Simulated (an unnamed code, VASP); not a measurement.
Two plane-wave programs on Al2Cu

File INCAR:

```
SYSTEM = Al2Cu
PREC = Accurate
ENCUT = 600
EDIFF = 1E-7
ISMEAR = -1
SIGMA = 0.15
LREAL = .FALSE.
LASPH = .TRUE.
NELM = 100
ALGO = Normal
ISIF = 3
LWAVE = .FALSE.
LCHARG = .FALSE.
IBRION = 2
NSW = 80
EDIFFG = -0.001
```

KPOINTS

```
regular mesh
0
G
  8 8 12
  0 0 0
```

Contents of POSCAR:

```
Al2Cu
1.0
    4.0511000446      0.0000000000      0.0000000000
    0.0000000000      4.0511000446      0.0000000000
    0.0000000000      0.0000000000      2.8119258758
Al Cu
2 1
Direct
    0.5000000000      0.0000000000      0.5000000000
    0.0000000000      0.5000000000      0.5000000000
    0.0000000000      0.0000000000      0.0000000000
```

Input for the unnamed code:

```yaml
crystal:
  lattice:
    - [4.051100047, 0.0, 0.0]
    - [0.0, 4.051100047, 0.0]
    - [0.0, 0.0, 2.8119258731]
  atoms:
    - { symbol: Al, position: [0.5, 0.0, 0.5] }
    - { symbol: Al, position: [0.0, 0.5, 0.5] }
    - { symbol: Cu, position: [0.0, 0.0, 0.0] }
basis:
  ecutwfc: 420
kpoints:
  mp_grid: { grid: [8, 8, 12] }
hamiltonian:
  xc: lda
  pseudopotentials: { kind: paw, paw: { folder: soft_1 } }
scf:
  occupations: { method: fermi_dirac, width: 0.15 }
output:
  forces: true
  stress: true
  eigenvalues: true
relax:
  adjacent_minimum: "off"
  f_tol: 0.001
  max_steps: 60
  cell: { stress_tol: 0.01 }
```

Alike in both runs: task relaxation of cell and atoms; functional LDA; k mesh 8 × 8 × 12; occupations fermi-dirac, width 0.15 eV; no spin polarisation.

|  | VASP | unnamed code |
| --- | --- | --- |
| version | VASP 6.6.1 | unnamed code |
| potentials or method | VASP PAW LDA potentials, release 64 (Al, Cu), cutoff 600 eV | scalar-relativistic, plane waves, PAW |
| valence electrons in the cell | 17 | 25 |

```tsv
	VASP	unnamed code	unnamed code less VASP
gap on the k mesh at the Fermi level, each at its own relaxed structure (eV)	none	none	-
relaxed volume (Å³/atom)	15.44	15.40	-0.045
relaxed cell length with the largest relative difference (Å)	4.058	4.053	-0.0047
```

LDA's correlation is that of Perdew and Zunger in VASP and of Perdew and Wang (1992) in the unnamed code. A gap of «none» marks a metal or a gap that the smearing closes. VASP's potentials hold 17 valence electrons a cell and the unnamed code's 25, so a difference there can come from the potentials and not from the codes.

Cost of the runs:

|  | unnamed code | VASP |
| --- | --- | --- |
| wall time | 6.7 s | not given |
| run on | 4 threads | 1 core |
| processor | Intel Xeon Platinum 8488C (Sapphire Rapids) | AMD EPYC 7R13 (Zen 3) |
| launch command | `dft run input.yaml --threads 4 --pin off --max-ram 10240MiB --backend cpu --events-out ev --progress --plain --runs-dir out` | `mpirun -np 1 vasp_std > vasp.out` |

Each time is that of a single run on a host shared with other jobs, which can slow it. The unnamed code's time covers its whole relaxation, of 4 steps. The unnamed code was a development build.
